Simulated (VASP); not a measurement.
Wanted: the native input for a VASP 6.6.1 run.

```
Task                   : single point
Functional             : PBE
Potentials or basis    : VASP PAW PBE potentials, release 64 (Si, O)
Cutoff                 : 600 eV
k mesh                 : 2 × 2 × 1
Occupations            : fermi-dirac, width 0.01 eV
Spin                   : no spin polarisation
Dipole correction      : no
Further INCAR settings : ALGO = Normal; EDIFF = 1e-06; NBANDS = 63
```

The structure of SiO2 lies in POSCAR:

```
SiO2
1.0
    5.0208190288      0.0000000007      0.0000000000
   -2.5104095138      4.3481568257      0.0000000000
    0.0000000000      0.0000000000     11.0185484200
Si O
6 12
Direct
    0.0000000000      0.4764746600      0.1666666667
    0.5235253400      0.5235253400      0.0000000000
    0.4764746600      0.0000000000      0.3333333333
    0.0000000000      0.4764746600      0.6666666667
    0.5235253400      0.5235253400      0.5000000000
    0.4764746600      0.0000000000      0.8333333333
    0.1585800900      0.7441371900      0.2694252500
    0.5855571000      0.8414199100      0.4360919167
    0.2558628100      0.4144429000      0.1027585833
    0.4144429000      0.2558628100      0.3972414167
    0.8414199100      0.5855571000      0.0639080833
    0.7441371900      0.1585800900      0.2305747500
    0.1585800900      0.7441371900      0.7694252500
    0.5855571000      0.8414199100      0.9360919167
    0.2558628100      0.4144429000      0.6027585833
    0.4144429000      0.2558628100      0.8972414167
    0.8414199100      0.5855571000      0.5639080833
    0.7441371900      0.1585800900      0.7305747500
```

The input as run:

INCAR

```
PREC = Accurate
ENCUT = 600
EDIFF = 1E-6
ISMEAR = -1
SIGMA = 0.01
LREAL = F
LASPH = T
NELM = 120
ALGO = Normal
ISIF = 2
LWAVE = F
LCHARG = T
GGA = PE
LELF = T
LVHAR = T
NBANDS = 63
GGA_COMPAT = F
```

KPOINTS

```
regular mesh
0
Gamma
  2 2 1
```

Potentials or basis: VASP PAW PBE potentials, release 64 (Si, O).

Command:

```console
$ cat potpaw_PBE.64/Si/POTCAR potpaw_PBE.64/O/POTCAR > POTCAR
$ mpirun -np 1 vasp_std > vasp.out
```

Results of the run:

The pressure is -0.2 GPa and the largest force is 0.013 eV/Å. The band gap on the k mesh is 5.69 eV.

Caveat: the k points lie up to 0.72 Å⁻¹ apart.

Wall time 110 s on 1 thread of Intel Xeon 8481C, on a shared host, peak memory 0.36 GiB.
